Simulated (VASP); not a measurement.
Wanted: the native input for a VASP 6.6.1 run.

| Quantity | Value |
| --- | --- |
| Task | relaxation of cell and atoms |
| Functional | LDA |
| Potentials or basis | VASP PAW LDA potentials, release 64 (Ir, C) |
| Cutoff | 600 eV |
| k mesh | 14 × 14 × 14 |
| Occupations | fermi-dirac, width 0.1 eV |
| Spin | no spin polarisation |
| Target pressure | 4.9 GPa |
| Dipole correction | no |
| Further INCAR settings | ALGO = Normal; EDIFF = 1e-07; IBRION = 2; EDIFFG = -0.005; NSW = 60; ISIF = 3 |

The structure of IrC (CsCl type) lies in POSCAR:

```
IrC
1.0
    2.6521551814      0.0000000000      0.0000000000
    0.0000000000      2.6521551814      0.0000000000
    0.0000000000      0.0000000000      2.6521551814
Ir C
1 1
Direct
    0.0000000000      0.0000000000      0.0000000000
    0.5000000000      0.5000000000      0.5000000000
```

The input as run:

INCAR

```
SYSTEM = IrC
  ALGO = Normal
  EDIFF = 1E-7
  EDIFFG = -0.005
  ENCUT = 600
  GGA_COMPAT = .FALSE.
  IBRION = 2
  ISIF = 3
  ISMEAR = -1
  LASPH = .TRUE.
  LCHARG = .FALSE.
  LREAL = .FALSE.
  LWAVE = .FALSE.
  NELM = 120
  NELMIN = 4
  NSW = 60
  PREC = Accurate
  PSTRESS = 49.0
  SIGMA = 0.1
```

KPOINTS

```
k-points
0
G
  14 14 14
  0 0 0
```

Potentials or basis: VASP PAW LDA potentials, release 64 (Ir, C).

Launch:

```console
$ cat potpaw_LDA.64/Ir/POTCAR potpaw_LDA.64/C/POTCAR > POTCAR
$ mpirun -np 1 vasp_std > vasp.out
```

Results of the run:

| Quantity | Value |
| --- | --- |
| Relaxed volume | 9.60 Å³/atom |
| Relaxed cell | a = 2.678 Å, b = 2.678 Å, c = 2.678 Å, α = 90.00°, β = 90.00°, γ = 90.00° |
| Space group after relaxing (to 0.1 Å) | Pm-3m (No. 221) |
| Energy change on relaxing (the run minimises the enthalpy) | -18.4 meV/atom |
| Ionic steps | 4 |
| Pressure after relaxing | 4.9 GPa |
| Band gap on the k mesh | zero (an odd number of electrons rules out a gap without spin polarisation) |

Caveat: the cell is relaxed towards a set pressure, so the run minimises the enthalpy, not the energy; spin-orbit coupling is left out, which moves the levels of the heavy elements; an odd number of electrons without spin polarisation forces a metal; a magnetic or distorted state may lie lower.

Run time: 56 s on 1 thread of Intel(R) Xeon(R) Processor (Emerald Rapids), with other jobs on the host, peak memory 0.17 GiB.
